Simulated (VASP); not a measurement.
# K (Im-3m) in VASP: single point with PBE

Aim: the single point of K with PBE.

Program: VASP 6.6.1. These are calculated values, not measurements. Logs are shortened: lines on timing, memory, paths and dates and some standing lists are left out, and cuts for length are marked.

## 1. The cell of the first run

The structure is cubic, space group Im-3m (No. 229). Conventional cell: a = 5.283 Å, b = 5.283 Å, c = 5.283 Å, α = 90.00°, β = 90.00°, γ = 90.00°.

## 2. Single point, PBE

Input file INCAR:

```
SYSTEM = K
PREC     = Accurate       ! precision mode
ENCUT    = 500            ! plane-wave cutoff, eV
EDIFF    = 1E-6           ! SCF threshold, eV
ISMEAR   = 0              ! smearing method
SIGMA    = 0.1            ! smearing width, eV
LREAL    = .False.        ! projectors in reciprocal space
LASPH    = .True.         ! aspherical terms in the spheres
NELM     = 120            ! most SCF steps
ALGO     = Normal         ! electronic algorithm
ISIF     = 2              ! what is computed and relaxed
LWAVE    = .False.        ! write WAVECAR
LCHARG   = .True.         ! write CHGCAR
GGA      = PE             ! functional
LELF     = .True.         ! ELF
LVHAR    = .True.       
NBANDS   = 10             ! bands
GGA_COMPAT= .False.
```

Input file KPOINTS:

```
regular mesh
0
Gamma
  12 12 12
  0 0 0
```

Input file POSCAR:

```
K
1.0
   -2.6413133222      2.6413133222      2.6413133222
    2.6413133222     -2.6413133222      2.6413133222
    2.6413133222      2.6413133222     -2.6413133222
K
1
Direct
    0.0000000000      0.0000000000      0.0000000000
```

Potentials or basis: VASP PAW PBE potentials, release 64 (K_sv).

On the command line:

```sh
cat potpaw_PBE.64/K_sv/POTCAR > POTCAR
mpirun -np 1 vasp_std > vasp.out
```

OUTCAR:

```text
SYSTEM = K
   PREC = Accurate
   ENCUT = 500
   EDIFF = 1E-6
   ISMEAR = 0
   LREAL = .False.
   LASPH = .True.
   NELM = 120
   ISIF = 2
   GGA = PE

 ion  position               nearest neighbor table
   1  0.000  0.000  0.000-

  LATTYP: Found a body centered cubic cell.
 ALAT       =     5.2826266444

  Lattice vectors:

 A1 = (  -2.6413133222,   2.6413133222,   2.6413133222)
 A2 = (   2.6413133222,  -2.6413133222,   2.6413133222)
 A3 = (   2.6413133222,   2.6413133222,  -2.6413133222)

Analysis of symmetry for initial positions (statically):
=====================================================================
 Subroutine PRICEL returns:
 Original cell was already a primitive cell.

 Routine SETGRP: Setting up the symmetry group for a
 body centered cubic supercell.

 Subroutine GETGRP returns: Found 48 space group operations
 (whereof 48 operations were pure point group operations)
 out of a pool of 48 trial point group operations.

The static configuration has the point symmetry O_h .

Analysis of symmetry for dynamics (positions and initial velocities):
=====================================================================
 Subroutine PRICEL returns:
 Original cell was already a primitive cell.

 Routine SETGRP: Setting up the symmetry group for a
 body centered cubic supercell.

 Subroutine GETGRP returns: Found 48 space group operations
 (whereof 48 operations were pure point group operations)
 out of a pool of 48 trial point group operations.

The dynamic configuration has the point symmetry O_h .

 Subroutine INISYM returns: Found 48 space group operations
 (whereof 48 operations are pure point group operations),
 and found     1 'primitive' translations

----------------------------------------------------------------------------------------

                                     Primitive cell

  volume of cell :      73.7089

  direct lattice vectors                    reciprocal lattice vectors
    -2.641313322  2.641313322  2.641313322     0.000000000  0.189299768  0.189299768
     2.641313322 -2.641313322  2.641313322     0.189299768  0.000000000  0.189299768
     2.641313322  2.641313322 -2.641313322     0.189299768  0.189299768  0.000000000

  length of vectors
     4.574888873  4.574888873  4.574888873     0.267710300  0.267710300  0.267710300

  position of ions in fractional coordinates (direct lattice)
     0.000000000  0.000000000  0.000000000

  ion indices of the primitive-cell ions
   primitive index   ion index
                 1           1

----------------------------------------------------------------------------------------

 KPOINTS: regular mesh

Automatic generation of k-mesh.
 Grid dimensions read from file:
 generate k-points for:   12   12   12

 Generating k-lattice:

  Cartesian coordinates                     Fractional coordinates (reciprocal lattice)
     0.000000000  0.015774981  0.015774981     0.083333333  0.000000000  0.000000000
     0.015774981  0.000000000  0.015774981     0.000000000  0.083333333  0.000000000
     0.015774981  0.015774981  0.000000000     0.000000000  0.000000000  0.083333333

  Length of vectors
     0.022309192  0.022309192  0.022309192

  Shift w.r.t. Gamma in fractional coordinates (k-lattice)
     0.000000000  0.000000000  0.000000000

 Subroutine IBZKPT returns following result:
 ===========================================

 Found     72 irreducible k-points:

 Following reciprocal coordinates:
            Coordinates               Weight
  0.000000  0.000000  0.000000      1.000000
  0.083333  0.000000  0.000000     12.000000
  0.166667  0.000000  0.000000     12.000000
  0.250000  0.000000  0.000000     12.000000
  0.333333  0.000000  0.000000     12.000000
  0.416667  0.000000  0.000000     12.000000
[... 16 lines left out ...]
  0.333333  0.083333  0.083333     24.000000
  0.416667  0.083333  0.083333     12.000000
 [... further k-points ...]
   k-points           NKPTS =     72   k-points in BZ     NKDIM =     72   number of bands    NBANDS=     10
   number of dos      NEDOS =    301   number of ions     NIONS =      1
   total plane-waves  NPLWV =  46656
   dimension x,y,z NGX =    36 NGY =   36 NGZ =   36
   dimension x,y,z NGXF=    72 NGYF=   72 NGZF=   72
   ions per type =               1
   NGX,Y,Z   is equivalent  to a cutoff of  13.08, 13.08, 13.08 a.u.
   NGXF,Y,Z  is equivalent  to a cutoff of  26.16, 26.16, 26.16 a.u.
 SYSTEM =  K
   PREC   = accura    normal or accurate (medium, high low for compatibility)
   ISTART =      0    job   : 0-new  1-cont  2-samecut
   ICHARG =      2    charge: 1-file 2-atom 10-const
   ISPIN  =      1    spin polarized calculation?
   LNONCOLLINEAR =      F non collinear calculations
   LSORBIT =      F    spin-orbit coupling
   LASPH  =      T    aspherical Exc in radial PAW
   ENCUT  =  500.0 eV  36.75 Ry    6.06 a.u.   8.34  8.34  8.34*2*pi/ulx,y,z
   NELM   =    120;   NELMIN=  2; NELMDL= -5     # of ELM steps
   EDIFF  = 0.1E-05   stopping-criterion for ELM
   LREAL  =      F    real-space projection
   EDIFFG = 0.1E-04   stopping-criterion for IOM
   NSW    =      0    number of steps for IOM
   IBRION =     -1    ionic relax: 0-MD 1-quasi-New 2-CG
   NFREE  =      0    steps in history (QN), initial steepest desc. (CG)
   ISIF   =      2    stress and relaxation
   ISYM   =      2    0-nonsym 1-usesym 2-fastsym
   POTIM  = 0.5000    time-step for ionic-motion
   TEBEG  =    0.0;   TEEND  =   0.0 temperature during run
   PSTRESS=    0.0 pullay stress
   NELECT =       9.0000    total number of electrons
   NUPDOWN=      -1.0000    fix difference up-down
   EMIN   =  10.00;   EMAX   =-10.00  energy-range for DOS
   EFERMI =   0.00;   METHOD = LEGACY
   ISMEAR =     0;   SIGMA  =   0.10  broadening in eV -4-tet -1-fermi 0-gaus
   EFERMI_NEDOS =   21; number of points for ismear=-14 and -15
   IALGO  =     38    algorithm
   IMIX   =      4    mixing-type and parameters
     AMIX     =   0.40;   BMIX     =  1.00
     AMIX_MAG =   1.60;   BMIX_MAG =  1.00
  volume/ion in A,a.u.               =      73.71       497.41
  Fermi-wavevector in a.u.,A,eV,Ry     =   0.812174  1.534786  8.974765  0.659627
  Thomas-Fermi vector in A             =   1.921668
   LORBIT       =      0    0 simple, 1 ext, 2 COOP (PROOUT), +10 PAW based schemes
   GGA     = PE    functional components
   LHFCALC =     F    Hartree Fock is set to
   AEXX    =    0.0000 exact exchange contribution
   IVDW    =     0    specifies the selected vdW correction
   LEPSILON=     F    determine dielectric tensor
   LRPA    =     F    only Hartree local field effects (RPA)
 non-spin polarized calculation
 Gauss-broadening in eV      SIGMA  =   0.10
  energy-cutoff  :      500.00
  volume of cell :       73.71
 maximum number of plane-waves:      1920
 NGX is ok and might be reduce to    36

 number of electron       9.0000001 magnetization

 Free energy of the ion-electron system (eV)
  ---------------------------------------------------
  ext. energy  EPLUGINS =         0.00000000
  ---------------------------------------------------
  free energy    TOTEN  =        -1.04830159 eV

  energy without entropy =       -1.04339252  energy(sigma->0) =       -1.04584706

 E-fermi :  -0.1360     XC(G=0):  -5.6460

 val. band max:       -0.1572746768   @ k =   0.2500   0.2500   0.0000
 cond. band min:      -0.0914714735   @ k =   0.3333   0.1667   0.0000
 fundamental gap:      0.0658032033
 Fermi energy:        -0.1360033279

 k-point     1 :       0.0000    0.0000    0.0000
  band No.  band energies     occupation
      1     -32.2579      2.00000
      2     -15.7075      2.00000
      3     -15.7075      2.00000
      4     -15.7075      2.00000
      5      -2.2778      2.00000
      6       4.1675      0.00000
      7       4.1675      0.00000
      8       4.1675      0.00000
      9       5.0754      0.00000
     10       5.0754      0.00000

 k-point     2 :       0.0833    0.0000    0.0000
  band No.  band energies     occupation
      1     -32.2577      2.00000
      2     -15.7121      2.00000
      3     -15.7090      2.00000
      4     -15.7075      2.00000
      5      -2.1916      2.00000
      6       4.0375      0.00000
      7       4.0541      0.00000
      8       4.2360      0.00000
      9       4.9180      0.00000
     10       5.0523      0.00000

 k-point     3 :       0.1667    0.0000    0.0000
  band No.  band energies     occupation
      1     -32.2569      2.00000
      2     -15.7245      2.00000
      3     -15.7132      2.00000
      4     -15.7075      2.00000
      5      -1.9366      2.00000
      6       3.5353      0.00000
      7       3.7892      0.00000
      8       4.4395      0.00000
      9       4.8308      0.00000
     10       5.0163      0.00000

 k-point     4 :       0.2500    0.0000    0.0000
  band No.  band energies     occupation
      1     -32.2559      2.00000
      2     -15.7413      2.00000
      3     -15.7189      2.00000
      4     -15.7075      2.00000
      5      -1.5243      2.00000
      6       2.8099      0.00000
      7       3.4958      0.00000
      8       4.7721      0.00000
      9       4.8954      0.00000
     10       5.0282      0.00000

 k-point     5 :       0.3333    0.0000    0.0000
  band No.  band energies     occupation
      1     -32.2549      2.00000
      2     -15.7579      2.00000
      3     -15.7245      2.00000
      4     -15.7074      2.00000
      5      -0.9736      2.00000
      6       2.0300      0.00000
      7       3.2515      0.00000
      8       4.9133      0.00000
      9       5.1316      0.00000
     10       5.2238      0.00000

 k-point     6 :       0.4167    0.0000    0.0000
  band No.  band energies     occupation
      1     -32.2542      2.00000
      2     -15.7700      2.00000
      3     -15.7286      2.00000
      4     -15.7074      2.00000
      5      -0.3127      1.98752
      6       1.2390      0.00000
      7       3.0940      0.00000
      8       4.8070      0.00000
      9       5.3464      0.00000
     10       5.7798      0.00000
[... 183 lines left out ...]
 k-point    21 :       0.1667    0.0833    0.0833
  band No.  band energies     occupation
      1     -32.2556      2.00000
      2     -15.7465      2.00000
      3     -15.7169      2.00000
      4     -15.7111      2.00000
      5      -1.3625      2.00000
      6       2.7798      0.00000
      7       3.0814      0.00000
      8       4.7410      0.00000
      9       5.0544      0.00000
     10       5.1865      0.00000

 k-point    22 :       0.2500    0.0833    0.0833
  band No.  band energies     occupation
      1     -32.2547      2.00000
      2     -15.7586      2.00000
      3     -15.7244      2.00000
      4     -15.7114      2.00000
      5      -0.8178      2.00000
      6       2.0788      0.00000
      7       2.8444      0.00000
      8       4.7664      0.00000
      9       5.2125      0.00000
     10       5.3356      0.00000

 k-point    23 :       0.3333    0.0833    0.0833
  band No.  band energies     occupation
      1     -32.2541      2.00000
      2     -15.7668      2.00000
      3     -15.7304      2.00000
      4     -15.7116      2.00000
      5      -0.1631      1.29809
      6       1.3356      0.00000
      7       2.6986      0.00000
      8       4.5696      0.00000
      9       5.4590      0.00000
     10       5.5060      0.00000

 k-point    24 :       0.4167    0.0833    0.0833
  band No.  band energies     occupation
      1     -32.2538      2.00000
      2     -15.7697      2.00000
      3     -15.7326      2.00000
      4     -15.7117      2.00000
      5       0.4963      0.00000
      6       0.6475      0.00000
      7       2.6494      0.00000
      8       4.4643      0.00000
      9       5.5866      0.00000
     10       5.6224      0.00000

 [... further k-points ...]
[... 5 lines left out ...]
  --------------------------------------------------------------------------------------
  -------------------------------------------------------------------------------------
  Total       -0.0037879     -0.0037879     -0.0037879      0.0000000     -0.0000000      0.0000000
  in kB       -0.0823350     -0.0823350     -0.0823350      0.0000000     -0.0000000      0.0000000
  external PRESSURE =      -0.0823350 kB  Pullay stress =       0.0000000 kB

 VOLUME and BASIS-vectors are now :
 -----------------------------------------------------------------------------
  energy-cutoff  :      500.00
  volume of cell :       73.71
      direct lattice vectors                 reciprocal lattice vectors
    -2.641313322  2.641313322  2.641313322     0.000000000  0.189299768  0.189299768
     2.641313322 -2.641313322  2.641313322     0.189299768  0.000000000  0.189299768
     2.641313322  2.641313322 -2.641313322     0.189299768  0.189299768  0.000000000

 POSITION                                       TOTAL-FORCE (eV/Angst)
 -----------------------------------------------------------------------------------
      0.00000      0.00000      0.00000         0.000000      0.000000     -0.000000
 -----------------------------------------------------------------------------------
    total drift:                               -0.000000      0.000000      0.000000

  FREE ENERGIE OF THE ION-ELECTRON SYSTEM (eV)
  ---------------------------------------------------
  free  energy   TOTEN  =        -1.0483015919 eV

  energy  without entropy=       -1.0433925231  energy(sigma->0) =       -1.04584706
```

Run time: 46 s. Hardware: 1 thread of Intel Xeon (Emerald Rapids), shared host; peak memory 0.21 GiB.

Results:

```yaml
Free_energy: -1.0483 eV
Pressure: 0.0 GPa
Band_gap_on_the_k_mesh: zero (an odd number of electrons rules out a gap without spin polarisation)
```

The gap in the log of VASP goes by the Fermi energy; the results here count the filled bands.